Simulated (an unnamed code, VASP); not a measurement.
## Cl: VASP beside the unnamed code

The input INCAR:

```
SYSTEM = Cl
PREC     = Accurate       ! precision mode
ENCUT    = 520            ! plane-wave cutoff, eV
EDIFF    = 1E-6           ! SCF threshold, eV
ISMEAR   = 0              ! smearing method
SIGMA    = 0.01           ! smearing width, eV
LREAL    = .FALSE.        ! projectors in reciprocal space
LASPH    = .TRUE.         ! aspherical terms in the spheres
NELM     = 100            ! most SCF steps
ALGO     = Normal         ! electronic algorithm
ISIF     = 2              ! what is computed and relaxed
LWAVE    = .FALSE.        ! write WAVECAR
LCHARG   = .FALSE.        ! write CHGCAR
GGA      = PS             ! functional
NBANDS   = 22             ! bands
```

Contents of KPOINTS:

```
Automatic mesh
0
G
  8 8 1
  0 0 0
```

Contents of POSCAR:

```
Cl
1.0
    3.1252371057     -2.0072452166      0.0000000000
    3.1252371057      2.0072452166      0.0000000000
    0.0000000000      0.0000000000      8.1465598679
Cl
4
Direct
    0.8756350467      0.1243649533      0.6074783337
    0.1243649533      0.8756350467      0.3925216663
    0.6243649533      0.3756350467      0.1074783337
    0.3756350467      0.6243649533      0.8925216663
```

Input for the unnamed code:

```yaml
crystal:
  lattice:
    - [3.1252371057, -2.0072452166, 0.0]
    - [3.1252371057, 2.0072452166, 0.0]
    - [0.0, 0.0, 8.1465598679]
  atoms:
    - { symbol: Cl, position: [0.8756350467, 0.1243649533, 0.6074783337] }
    - { symbol: Cl, position: [0.1243649533, 0.8756350467, 0.3925216663] }
    - { symbol: Cl, position: [0.6243649533, 0.3756350467, 0.1074783337] }
    - { symbol: Cl, position: [0.3756350467, 0.6243649533, 0.8925216663] }
kpoints:
  mp_grid: { grid: [8, 8, 1] }
hamiltonian:
  xc: pbesol
scf:
  occupations: { method: fixed }
  n_extra_bands: 5
output:
  forces: true
  stress: true
  eigenvalues: true
```

Alike in both runs: task single point; functional PBEsol; k mesh 8 × 8 × 1; no spin polarisation.

|  | VASP | unnamed code |
| --- | --- | --- |
| version | VASP 6.6.1 | unnamed code |
| potentials or method | VASP PAW PBE potentials, release 64 (Cl) | plane waves |
| plane-wave cutoff (eV) | 520 | 420 |
| occupations | gaussian, width 0.01 eV | fixed |
| valence electrons in the cell | 28 | 28 |

```csv
,VASP,unnamed code,unnamed code less VASP
gap on the k mesh at the Fermi level (eV),2.19,2.14,-0.049
pressure (GPa),-0.6,-0.2,+0.33
"traceless stress, the component that is largest in VASP (GPa)",1.26,1.00,-0.255
rms of the force components (eV/Å),0.094,0.163,+0.0697
```

VASP's potentials were made for PBE, not for PBEsol. Atom by atom the forces differ by 0.090 eV/Å (rms over components).

The k mesh is coarse, so the values compare programs but aren't converged.

Time and hardware:

|  | VASP | unnamed code |
| --- | --- | --- |
| wall time | not given | 0.66 s |
| run on | 1 core | 4 threads |
| processor | Intel Xeon Platinum 8259CL (Skylake/Cascade Lake) | Arm Neoverse V2 |
| launch command | `mpirun -np 1 vasp_std > vasp.out` | `dft run input.yaml --threads 4 --pin off --max-ram 5529MiB --backend cpu --events-out ev --progress --plain --runs-dir out` |

Each time is that of a single run on a host shared with other jobs, which can slow it. A time includes anything else that the run computed. The unnamed code was a development build. These times show the scale of the cost.
